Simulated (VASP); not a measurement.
# Hf in VASP: single point with PBE+D3(BJ)

Aim: the single point of Hf with PBE+D3(BJ).

Everything below comes from runs of VASP 6.6.1. Logs are shortened: lines on timing, memory, paths and dates and some standing lists are left out, and cuts for length are marked.

### Step 1. The cell of the first run

The cell holds a slab with vacuum, 12 atoms: a = 6.349 Å, b = 6.349 Å, c = 24.807 Å, α = 90.00°, β = 90.00°, γ = 120.00°.

### Step 2. Single point, PBE+D3(BJ)

The input, INCAR:

```
SYSTEM = Hf
  PREC = Accurate
  ENCUT = 400
  EDIFF = 1E-6
  ISMEAR = 1
  SIGMA = 0.1
  LREAL = .FALSE.
  LASPH = .TRUE.
  NELM = 120
  ALGO = Normal
  ISIF = 2
  LWAVE = .FALSE.
  LCHARG = .FALSE.
  LDIPOL = .TRUE.
  IDIPOL = 3
  DIPOL = 0.5 0.5 0.380
  GGA = PE
  IVDW = 12
  NBANDS = 72
  GGA_COMPAT = .FALSE.
  NELMDL = -8
```

The input, KPOINTS:

```
regular mesh
0
G
  6 6 1
  0 0 0
```

The input, POSCAR:

```
Hf
1.0
    6.3486193885      0.0000000000      0.0000000000
   -3.1743096942      5.4980656694      0.0000000000
    0.0000000000      0.0000000000     24.8067976068
Hf
12
Direct
    0.3333333333      0.1666666667      0.2821807196
    0.3333333333      0.6666666667      0.2821807196
    0.8333333333      0.1666666667      0.2821807196
    0.8333333333      0.6666666667      0.2821807196
    0.1666666667      0.3333333333      0.3790989288
    0.1733690177      0.8354975832      0.3775665379
    0.6621285655      0.3266309823      0.3775665379
    0.6645024168      0.8378714345      0.3775665379
    0.3271273756      0.1621870841      0.4830709292
    0.3378129159      0.6649402915      0.4830709292
    0.8350597085      0.1728726244      0.4830709292
    0.8333333333      0.6666666667      0.4746540779
```

Potentials or basis: VASP PAW PBE potentials, release 64 (Hf_pv).

The run is started by

```sh
$ cat potpaw_PBE.64/Hf_pv/POTCAR > POTCAR
$ mpirun -np 1 vasp_std > vasp.out
```

OUTCAR:

```text
SYSTEM = Hf
   PREC = Accurate
   ENCUT = 400
   EDIFF = 1E-6
   ISMEAR = 1
   LREAL = .FALSE.
   LASPH = .TRUE.
   NELM = 120
   ISIF = 2
   GGA = PE
   IVDW = 12
   NELMDL = -8
 IVDW          = 12

 ion  position               nearest neighbor table
   1  0.333  0.167  0.282-   7 2.98   6 2.99   5 3.02   2 3.17   2 3.17   3 3.17   3 3.17   4 3.17
                             4 3.17
   2  0.333  0.667  0.282-   6 2.98   8 2.99   5 3.02   1 3.17   1 3.17   4 3.17   4 3.17   3 3.17
                             3 3.17
   3  0.833  0.167  0.282-   8 2.98   7 2.99   5 3.02   4 3.17   4 3.17   1 3.17   1 3.17   2 3.17
                             2 3.17
   4  0.833  0.667  0.282-   8 3.02   7 3.02   6 3.02   3 3.17   3 3.17   2 3.17   2 3.17   1 3.17
                             1 3.17
   5  0.167  0.333  0.379-   1 3.02   2 3.02   3 3.02   9 3.16  10 3.16  11 3.16   7 3.17   8 3.17
                             6 3.17   6 3.18   8 3.18   7 3.18
   6  0.173  0.835  0.378-   2 2.98   1 2.99   4 3.02  12 3.05   8 3.11   7 3.11   5 3.17   9 3.17
                             5 3.18  10 3.20   8 3.24   7 3.24
   7  0.662  0.327  0.378-   1 2.98   3 2.99   4 3.02  12 3.05   8 3.11   6 3.11   5 3.17  11 3.17
                             5 3.18   9 3.20   8 3.24   6 3.24
   8  0.665  0.838  0.378-   3 2.98   2 2.99   4 3.02  12 3.05   7 3.11   6 3.11   5 3.17  10 3.17
                             5 3.18  11 3.20   7 3.24   6 3.24
   9  0.327  0.162  0.483-  12 3.15  10 3.16  11 3.16   5 3.16   6 3.17  10 3.19  11 3.19   7 3.20
                            12 3.22
  10  0.338  0.665  0.483-  12 3.15   9 3.16  11 3.16   5 3.16   8 3.17   9 3.19  11 3.19   6 3.20
                            12 3.22
  11  0.835  0.173  0.483-  12 3.15   9 3.16  10 3.16   5 3.16   7 3.17   9 3.19  10 3.19   8 3.20
                            12 3.22
  12  0.833  0.667  0.475-   8 3.05   7 3.05   6 3.05  10 3.15   9 3.15  11 3.15  11 3.22   9 3.22
                            10 3.22

  LATTYP: Found a hexagonal cell.
 ALAT       =     6.3486193885
 C/A-ratio  =     3.9074318507

  Lattice vectors:

 A1 = (   6.3486193885,   0.0000000000,   0.0000000000)
 A2 = (  -3.1743096942,   5.4980656694,   0.0000000000)
 A3 = (   0.0000000000,   0.0000000000,  24.8067976068)

Analysis of symmetry for initial positions (statically):
=====================================================================
 Subroutine PRICEL returns:
 Original cell was already a primitive cell.

 Routine SETGRP: Setting up the symmetry group for a
 hexagonal supercell.

 Subroutine GETGRP returns: Found  3 space group operations
 (whereof  1 operations were pure point group operations)
 out of a pool of 24 trial point group operations.

The static configuration has the point symmetry C_1 .
 The point group associated with its full space group is C_3 .

Analysis of symmetry for dynamics (positions and initial velocities):
=====================================================================
 Subroutine PRICEL returns:
 Original cell was already a primitive cell.

 Routine SETGRP: Setting up the symmetry group for a
 hexagonal supercell.

 Subroutine GETGRP returns: Found  3 space group operations
 (whereof  1 operations were pure point group operations)
 out of a pool of 24 trial point group operations.

The dynamic configuration has the point symmetry C_1 .
 The point group associated with its full space group is C_3 .

 Subroutine INISYM returns: Found  3 space group operations
 (whereof  1 operations are pure point group operations),
 and found     1 'primitive' translations

----------------------------------------------------------------------------------------

                                     Primitive cell

  volume of cell :     865.8844

  direct lattice vectors                    reciprocal lattice vectors
     6.348619389  0.000000000  0.000000000     0.157514562  0.090941075  0.000000000
    -3.174309694  5.498065669  0.000000000     0.000000000  0.181882149  0.000000000
     0.000000000  0.000000000 24.806797607     0.000000000  0.000000000  0.040311531

  length of vectors
     6.348619389  6.348619388 24.806797607     0.181882149  0.181882149  0.040311531

  position of ions in fractional coordinates (direct lattice)
     0.333333333  0.166666667  0.282180720
[... 41 lines left out ...]

  Length of vectors
     0.030313692  0.030313692  0.040311531

  Shift w.r.t. Gamma in fractional coordinates (k-lattice)
     0.000000000  0.000000000  0.000000000

 Subroutine IBZKPT returns following result:
 ===========================================

 Found      8 irreducible k-points:

 Following reciprocal coordinates:
            Coordinates               Weight
  0.000000  0.000000  0.000000      1.000000
  0.166667  0.000000  0.000000      6.000000
  0.333333 -0.000000  0.000000      6.000000
  0.500000 -0.000000  0.000000      3.000000
  0.166667  0.166667  0.000000      6.000000
  0.333333  0.166667  0.000000      6.000000
 -0.333333  0.500000  0.000000      6.000000
  0.333333  0.333333  0.000000      2.000000
   k-points           NKPTS =      8   k-points in BZ     NKDIM =      8   number of bands    NBANDS=     72
   number of dos      NEDOS =    301   number of ions     NIONS =     12
   total plane-waves  NPLWV = 285768
   dimension x,y,z NGX =    42 NGY =   42 NGZ =  162
   dimension x,y,z NGXF=    84 NGYF=   84 NGZF=  324
   ions per type =              12
   NGX,Y,Z   is equivalent  to a cutoff of  11.00, 11.00, 10.86 a.u.
   NGXF,Y,Z  is equivalent  to a cutoff of  22.00, 22.00, 21.71 a.u.
 SYSTEM =  Hf
   PREC   = accura    normal or accurate (medium, high low for compatibility)
   ISTART =      0    job   : 0-new  1-cont  2-samecut
   ICHARG =      2    charge: 1-file 2-atom 10-const
   ISPIN  =      1    spin polarized calculation?
   LNONCOLLINEAR =      F non collinear calculations
   LSORBIT =      F    spin-orbit coupling
   LASPH  =      T    aspherical Exc in radial PAW
   ENCUT  =  400.0 eV  29.40 Ry    5.42 a.u.  10.35 10.35 40.45*2*pi/ulx,y,z
   NELM   =    120;   NELMIN=  2; NELMDL= -8     # of ELM steps
   EDIFF  = 0.1E-05   stopping-criterion for ELM
   LREAL  =      F    real-space projection
   EDIFFG = 0.1E-04   stopping-criterion for IOM
   NSW    =      0    number of steps for IOM
   IBRION =     -1    ionic relax: 0-MD 1-quasi-New 2-CG
   NFREE  =      0    steps in history (QN), initial steepest desc. (CG)
   ISIF   =      2    stress and relaxation
   ISYM   =      2    0-nonsym 1-usesym 2-fastsym
   POTIM  = 0.5000    time-step for ionic-motion
   TEBEG  =    0.0;   TEEND  =   0.0 temperature during run
   PSTRESS=    0.0 pullay stress
   NELECT =     120.0000    total number of electrons
   NUPDOWN=      -1.0000    fix difference up-down
   EMIN   =  10.00;   EMAX   =-10.00  energy-range for DOS
   EFERMI =   0.00;   METHOD = LEGACY
   ISMEAR =     1;   SIGMA  =   0.10  broadening in eV -4-tet -1-fermi 0-gaus
   EFERMI_NEDOS =   21; number of points for ismear=-14 and -15
   IALGO  =     38    algorithm
   IMIX   =      4    mixing-type and parameters
     AMIX     =   0.40;   BMIX     =  1.00
     AMIX_MAG =   1.60;   BMIX_MAG =  1.00
  volume/ion in A,a.u.               =      72.16       486.94
  Fermi-wavevector in a.u.,A,eV,Ry     =   0.847192  1.600961  9.765372  0.717735
  Thomas-Fermi vector in A             =   1.962659
   LORBIT       =      0    0 simple, 1 ext, 2 COOP (PROOUT), +10 PAW based schemes
   GGA     = PE    functional components
   LHFCALC =     F    Hartree Fock is set to
   AEXX    =    0.0000 exact exchange contribution
   IVDW    =    12    specifies the selected vdW correction
   LEPSILON=     F    determine dielectric tensor
   LRPA    =     F    only Hartree local field effects (RPA)
 non-spin polarized calculation
 Methfessel and Paxton  Order N= 1 SIGMA  =   0.10
  energy-cutoff  :      400.00
  volume of cell :      865.88
 maximum number of plane-waves:     15783
 NGX is ok and might be reduce to    42

 dipolmoment           0.000000      0.000000      0.009295 electrons x Angstroem

 number of electron     119.9999975 magnetization

 dipolmoment           0.000000      0.000000     -0.027382 electrons x Angstroem

 Free energy of the ion-electron system (eV)
  ---------------------------------------------------
  ext. energy  EPLUGINS =         0.00000000
  ---------------------------------------------------
  free energy    TOTEN  =      -111.10651289 eV

  energy without entropy =     -111.10228319  energy(sigma->0) =     -111.10510299

 E-fermi :  -1.2963     XC(G=0):  -4.2919

 val. band max:       -1.3003542376   @ k =   0.1667   0.0000   0.0000
 cond. band min:      -1.2879448873   @ k =   0.1667   0.1667   0.0000
 fundamental gap:      0.0124093503
 Fermi energy:        -1.2963289054

 k-point     1 :       0.0000    0.0000    0.0000
  band No.  band energies     occupation
      1     -32.3662      2.00000
      2     -32.3311      2.00000
      3     -32.3311      2.00000
      4     -32.3274      2.00000
      5     -32.2826      2.00000
      6     -32.2826      2.00000
[... 589 lines left out ...]
     71      -0.1972     -0.00000
     72      -0.0804     -0.00000

------------------------ aborting loop because EDIFF is reached ----------------------------------------

 vacuum level on the upper side and lower side of the slab       (xc-potential included)        -0.165         0.063

 Edisp (eV)   -3.58070

 E8    (eV) :    -2.0016

  FORCE on cell =-STRESS in cart. coord.  units (eV):
  Direction    XX          YY          ZZ          XY          YZ          ZX
  --------------------------------------------------------------------------------------
  -------------------------------------------------------------------------------------
  Total      -9.80166    -9.80166    -2.60569    -0.00000    -0.00000     0.00000
  in kB     -18.13636   -18.13636    -4.82141    -0.00000    -0.00000     0.00000
  external pressure =      -13.70 kB  Pullay stress =        0.00 kB

 VOLUME and BASIS-vectors are now :
 -----------------------------------------------------------------------------
  energy-cutoff  :      400.00
  volume of cell :      865.88
      direct lattice vectors                 reciprocal lattice vectors
     6.348619389  0.000000000  0.000000000     0.157514562  0.090941075  0.000000000
    -3.174309694  5.498065669  0.000000000     0.000000000  0.181882149  0.000000000
     0.000000000  0.000000000 24.806797607     0.000000000  0.000000000  0.040311531

 POSITION                                       TOTAL-FORCE (eV/Angst)
 -----------------------------------------------------------------------------------
      1.58715      0.91634      7.00000        -0.076092      0.027779     -0.171194
     -0.00000      3.66538      7.00000         0.013988     -0.079787     -0.171194
      4.76146      0.91634      7.00000         0.062103      0.052008     -0.171194
      3.17431      3.66538      7.00000        -0.000000      0.000000     -0.175714
      0.00000      1.83269      9.40423        -0.000000      0.000000      0.603486
     -1.55147      4.59362      9.36622        -0.174083     -0.116052      0.542775
      3.16677      1.79584      9.36622        -0.013462      0.208786      0.542775
      1.55901      4.60667      9.36622         0.187545     -0.092734      0.542775
      1.56198      0.89172     11.98344         0.147649      0.053586     -0.606359
      0.03392      3.65589     11.98344        -0.120231      0.101075     -0.606359
      4.75273      0.95047     11.98344        -0.027418     -0.154660     -0.606359
      3.17431      3.66538     11.77465        -0.000000      0.000000      0.276559
 -----------------------------------------------------------------------------------
    total drift:                                0.000000     -0.000000     -0.000841

  FREE ENERGIE OF THE ION-ELECTRON SYSTEM (eV)
  ---------------------------------------------------
  free  energy   TOTEN  =      -114.6872115107 eV

  energy  without entropy=     -114.6829818107  energy(sigma->0) =     -114.68580161

 vacuum level on the upper side and lower side of the slab         2.737         2.978
```

Wall time 30 min (1 thread of Oxide Virtual Turin-like, shared host); peak memory 0.65 GiB.

What came out:

- Free energy: -114.6872 eV
- Largest force: 0.626 eV/Å
- Band gap on the k mesh: zero (bands 60 and 61 overlap by 0.84 eV)
- Dispersion energy per atom: -0.298 eV

Forces on the atoms (eV/Å):
```
Hf  -0.076  0.028 -0.171
Hf   0.014 -0.080 -0.171
Hf   0.062  0.052 -0.171
Hf   0.000  0.000 -0.176
Hf   0.000  0.000  0.603
Hf  -0.174 -0.116  0.543
Hf  -0.013  0.209  0.543
Hf   0.188 -0.093  0.543
Hf   0.148  0.054 -0.606
Hf  -0.120  0.101 -0.606
Hf  -0.027 -0.155 -0.606
Hf   0.000  0.000  0.277
```

Caveat: spin-orbit coupling is left out, which moves the levels of the heavy elements.
